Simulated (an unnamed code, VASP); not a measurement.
**One calculation of Os, two programs**

```
Os
1.0
     1.37412    0.79335    6.56287
    -1.37412    0.79335    6.56287
     0.00000   -1.58670    6.56287
Os
3
Direct
  0.00000 0.00000 0.00000
  0.22070 0.22070 0.22070
  0.77930 0.77930 0.77930
```

Alike in both runs: functional PBE; k mesh 21 × 21 × 21; occupations gaussian, width 0.1 eV; no spin polarisation.

The unnamed code relaxed the structure, and its values are those at the end. VASP's run is a single point on that final structure, the one shown.

|  | VASP | unnamed code |
| --- | --- | --- |
| version | VASP 6.6.1 | unnamed code |
| potentials or method | VASP PAW PBE potentials, release 64 (Os) | scalar-relativistic, plane waves, PAW |
| plane-wave cutoff (eV) | 520 | 420 |
| valence electrons in the cell | 24 | 48 |

|  | VASP | unnamed code | unnamed code less VASP |
| --- | --- | --- | --- |
| gap on the k mesh at the Fermi level (eV) | none | none | - |
| pressure (GPa) | -0.2 | 0.0 | +0.16 |

A gap of «none» marks a metal or a gap that the smearing closes. VASP's potentials hold 24 valence electrons a cell and the unnamed code's 48, so a difference there can come from the potentials and not from the codes.

Spin-orbit coupling is off throughout.
